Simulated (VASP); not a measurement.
# NbC7 in VASP: notebook, part 2 of 2

VASP 6.6.1. Earlier steps stand in the parts before.

### 3 Single point, PBE

This run uses another cell than the first one, of 13.38 Å³/atom.

Input file INCAR:

```
PREC     = Accurate       # precision mode
ENCUT    = 600            # plane-wave cutoff, eV
EDIFF    = 1E-6           # SCF threshold, eV
ISMEAR   = 0              # smearing method
SIGMA    = 0.2            # smearing width, eV
LREAL    = F              # projectors in reciprocal space
LASPH    = T              # aspherical terms in the spheres
NELM     = 120            # most SCF steps
ALGO     = Normal         # electronic algorithm
ISIF     = 2              # what is computed and relaxed
LWAVE    = F              # write WAVECAR
LCHARG   = F              # write CHGCAR
GGA      = PE             # functional
NBANDS   = 30             # bands
GGA_COMPAT= F
```

Input file KPOINTS:

```
regular mesh
0
Gamma
  4 4 4
```

Input file POSCAR:

```
NbC7
1.0
    5.5658587897      0.0000000000      0.0000000000
   -2.7829293948      4.8201751058      0.0000000000
    0.0000000000      0.0000000000      3.9893776107
Nb C
1 7
Direct
    0.0000000000      0.0000000000      0.0000000000
    0.1658315902      0.8341684098      0.5000000000
    0.1658315902      0.3316631804      0.5000000000
    0.6683368196      0.8341684098      0.5000000000
    0.8341684098      0.1658315902      0.5000000000
    0.8341684098      0.6683368196      0.5000000000
    0.3316631804      0.1658315902      0.5000000000
    0.0000000000      0.0000000000      0.5000000000
```

Potentials or basis: VASP PAW PBE potentials, release 64 (Nb_sv, C).

Launch:

```console
> cat potpaw_PBE.64/Nb_sv/POTCAR potpaw_PBE.64/C/POTCAR > POTCAR
> mpirun -np 1 vasp_std > vasp.out
```

OUTCAR:

```text
PREC = Accurate
   ENCUT = 600
   EDIFF = 1E-6
   ISMEAR = 0
   LREAL = F
   LASPH = T
   NELM = 120
   ISIF = 2
   GGA = PE

 ion  position               nearest neighbor table
   1  0.000  0.000  0.000-   8 1.99   8 1.99   2 2.56   2 2.56   5 2.56   5 2.56   4 2.56   4 2.56
                             7 2.56   7 2.56   3 2.56   6 2.56   3 2.56   6 2.56
   2  0.166  0.834  0.500-   8 1.60   6 1.60   7 1.60   1 2.56   1 2.56
   3  0.166  0.332  0.500-   7 1.60   5 1.60   8 1.60   1 2.56   1 2.56
   4  0.668  0.834  0.500-   6 1.60   8 1.60   5 1.60   1 2.56   1 2.56
   5  0.834  0.166  0.500-   8 1.60   3 1.60   4 1.60   1 2.56   1 2.56
   6  0.834  0.668  0.500-   4 1.60   2 1.60   8 1.60   1 2.56   1 2.56
   7  0.332  0.166  0.500-   3 1.60   8 1.60   2 1.60   1 2.56   1 2.56
   8  0.000  0.000  0.500-   2 1.60   5 1.60   4 1.60   7 1.60   6 1.60   3 1.60   1 1.99   1 1.99

  LATTYP: Found a hexagonal cell.
 ALAT       =     5.5658587897
 C/A-ratio  =     0.7167586821

  Lattice vectors:

 A1 = (   5.5658587897,   0.0000000000,   0.0000000000)
 A2 = (  -2.7829293948,   4.8201751058,   0.0000000000)
 A3 = (   0.0000000000,   0.0000000000,   3.9893776107)

Analysis of symmetry for initial positions (statically):
=====================================================================
 Subroutine PRICEL returns:
 Original cell was already a primitive cell.

 Routine SETGRP: Setting up the symmetry group for a
 hexagonal supercell.

 Subroutine GETGRP returns: Found 24 space group operations
 (whereof 24 operations were pure point group operations)
 out of a pool of 24 trial point group operations.

The static configuration has the point symmetry D_6h.

Analysis of symmetry for dynamics (positions and initial velocities):
=====================================================================
 Subroutine PRICEL returns:
 Original cell was already a primitive cell.

[... 129 lines left out ...]
  Thomas-Fermi vector in A             =   2.325084
   LORBIT       =      0    0 simple, 1 ext, 2 COOP (PROOUT), +10 PAW based schemes
   GGA     = PE    functional components
   LHFCALC =     F    Hartree Fock is set to
   AEXX    =    0.0000 exact exchange contribution
   IVDW    =     0    specifies the selected vdW correction
   LEPSILON=     F    determine dielectric tensor
   LRPA    =     F    only Hartree local field effects (RPA)
 non-spin polarized calculation
 Gauss-broadening in eV      SIGMA  =   0.20
  energy-cutoff  :      600.00
  volume of cell :      107.03
 maximum number of plane-waves:      3603
 NGX is ok and might be reduce to    48

 number of electron      41.0000003 magnetization

 Free energy of the ion-electron system (eV)
  ---------------------------------------------------
  ext. energy  EPLUGINS =         0.00000000
  ---------------------------------------------------
  free energy    TOTEN  =       -53.20320461 eV

  energy without entropy =      -53.12418979  energy(sigma->0) =      -53.16369720

 E-fermi :   3.7063     XC(G=0):  -9.2899

 val. band max:        3.6614906628   @ k =   0.2500   0.0000   0.0000
 cond. band min:       3.8139327405   @ k =   0.5000   0.0000   0.0000
 fundamental gap:      0.1524420777
 Fermi energy:         3.7062615314

 k-point     1 :       0.0000    0.0000    0.0000
  band No.  band energies     occupation
      1     -52.4500      2.00000
      2     -29.3094      2.00000
      3     -28.3613      2.00000
      4     -28.3613      2.00000
      5     -18.6737      2.00000
      6     -13.6416      2.00000
[... 385 lines left out ...]
     29       8.8194      0.00000
     30       9.7482      0.00000

------------------------ aborting loop because EDIFF is reached ----------------------------------------

  FORCE on cell =-STRESS in cart. coord.  units (eV):
  Direction    XX          YY          ZZ          XY          YZ          ZX
  --------------------------------------------------------------------------------------
  -------------------------------------------------------------------------------------
  Total        0.3017515      0.3017515     -0.2108511      0.0000000     -0.0000000      0.0000000
  in kB        4.5171014      4.5171014     -3.1563589      0.0000000     -0.0000000      0.0000000
  external PRESSURE =       1.9592813 kB  Pullay stress =       0.0000000 kB

 VOLUME and BASIS-vectors are now :
 -----------------------------------------------------------------------------
  energy-cutoff  :      600.00
  volume of cell :      107.03
      direct lattice vectors                 reciprocal lattice vectors
     5.565858790  0.000000000  0.000000000     0.179666793  0.103730671  0.000000000
    -2.782929395  4.820175106  0.000000000     0.000000000  0.207461343  0.000000000
     0.000000000  0.000000000  3.989377611     0.000000000  0.000000000  0.250665667

 POSITION                                       TOTAL-FORCE (eV/Angst)
 -----------------------------------------------------------------------------------
      0.00000      0.00000      0.00000         0.000000     -0.000000      0.000000
     -1.39844      4.02084      1.99469         0.054958     -0.031730      0.000000
      0.00000      1.59867      1.99469         0.000000      0.063460     -0.000000
      1.39844      4.02084      1.99469        -0.054958     -0.031730      0.000000
      4.18137      0.79934      1.99469        -0.054958      0.031730     -0.000000
      2.78293      3.22150      1.99469        -0.000000     -0.063460     -0.000000
      1.38449      0.79934      1.99469         0.054958      0.031730      0.000000
      0.00000      0.00000      1.99469         0.000000     -0.000000      0.000000
 -----------------------------------------------------------------------------------
    total drift:                               -0.000000      0.000000     -0.000000

  FREE ENERGIE OF THE ION-ELECTRON SYSTEM (eV)
  ---------------------------------------------------
  free  energy   TOTEN  =       -53.2032046057 eV

  energy  without entropy=      -53.1241897850  energy(sigma->0) =      -53.16369720
```

OSZICAR:

```text
N       E                     dE             d eps       ncg     rms          rms(c)
DAV:   1     0.312652311880E+03    0.31265E+03   -0.21876E+04   720   0.140E+03
DAV:   2    -0.304670592679E+02   -0.34312E+03   -0.33104E+03   958   0.380E+02
DAV:   3    -0.570173052473E+02   -0.26550E+02   -0.25962E+02  1194   0.929E+01
DAV:   4    -0.582217026317E+02   -0.12044E+01   -0.11964E+01  1154   0.185E+01
DAV:   5    -0.582456166807E+02   -0.23914E-01   -0.23861E-01  1128   0.225E+00    0.137E+01
DAV:   6    -0.545644265458E+02    0.36812E+01   -0.26359E+01  1136   0.256E+01    0.983E+00
DAV:   7    -0.536736077209E+02    0.89082E+00   -0.20262E+01  1186   0.196E+01    0.537E+00
DAV:   8    -0.532305293863E+02    0.44308E+00   -0.64745E-01  1028   0.491E+00    0.276E+00
DAV:   9    -0.532856985978E+02   -0.55169E-01   -0.69180E-01  1210   0.367E+00    0.215E+00
DAV:  10    -0.532078488457E+02    0.77850E-01   -0.45071E-01  1094   0.299E+00    0.496E-01
DAV:  11    -0.532059577450E+02    0.18911E-02   -0.10835E-02  1004   0.603E-01    0.350E-01
DAV:  12    -0.532035325011E+02    0.24252E-02   -0.33159E-03  1062   0.328E-01    0.137E-01
DAV:  13    -0.532031829587E+02    0.34954E-03   -0.13708E-03  1156   0.171E-01    0.214E-02
DAV:  14    -0.532032037510E+02   -0.20792E-04   -0.10049E-04  1172   0.477E-02    0.187E-02
DAV:  15    -0.532032082573E+02   -0.45063E-05   -0.75230E-06   872   0.159E-02    0.136E-02
DAV:  16    -0.532032051146E+02    0.31427E-05   -0.38190E-06   794   0.117E-02    0.528E-03
DAV:  17    -0.532032046057E+02    0.50896E-06   -0.22896E-06   642   0.720E-03
   1 F= -.53203205E+02 E0= -.53163697E+02  d E =-.790148E-01
```

It took 46 s on 1 thread of Intel Xeon 8481C, shared host; peak memory 0.27 GiB.

What came out:

```yaml
Free_energy: -53.2032 eV
Pressure: 0.2 GPa
Largest_force: 0.063 eV/Å
Band_gap_on_the_k_mesh: zero (an odd number of electrons rules out a gap without spin polarisation)
```

Forces on the atoms (eV/Å):
```
Nb   0.000  0.000  0.000
C    0.055 -0.032  0.000
C    0.000  0.063  0.000
C   -0.055 -0.032  0.000
C   -0.055  0.032  0.000
C    0.000 -0.063  0.000
C    0.055  0.032  0.000
C    0.000  0.000  0.000
```

Levels at points of the mesh, in eV from the Fermi level:
| k point | band 16 | band 17 | band 18 | band 19 | band 20 | band 21 | band 22 | band 23 | band 24 | band 25 |
| --- | --- | --- | --- | --- | --- | --- | --- | --- | --- | --- |
| (0.00, 0.00, 0.00) | -4.22 | -4.21 | -0.71 | 0.23 | 0.23 | 0.36 | 0.79 | 0.79 | 0.82 | 0.82 |
| (0.50, 0.00, 0.00) | -4.57 | -2.12 | -1.98 | 0.11 | 0.16 | 0.42 | 0.54 | 0.84 | 0.95 | 1.09 |
| (0.00, 0.00, 0.50) | -4.01 | -3.91 | -3.91 | -2.02 | -2.02 | 0.82 | 0.82 | 0.87 | 0.87 | 2.70 |
| (0.50, 0.00, 0.50) | -4.05 | -3.57 | -2.12 | -1.99 | -1.75 | -1.74 | 0.60 | 0.85 | 0.88 | 3.34 |

Caveat: the k points lie up to 0.39 Å⁻¹ apart, too coarse for converged energies and pressures of a metal; an odd number of electrons without spin polarisation forces a metal; a magnetic or distorted state may lie lower.

The gap in the log of VASP goes by the Fermi energy; the results here count the filled bands.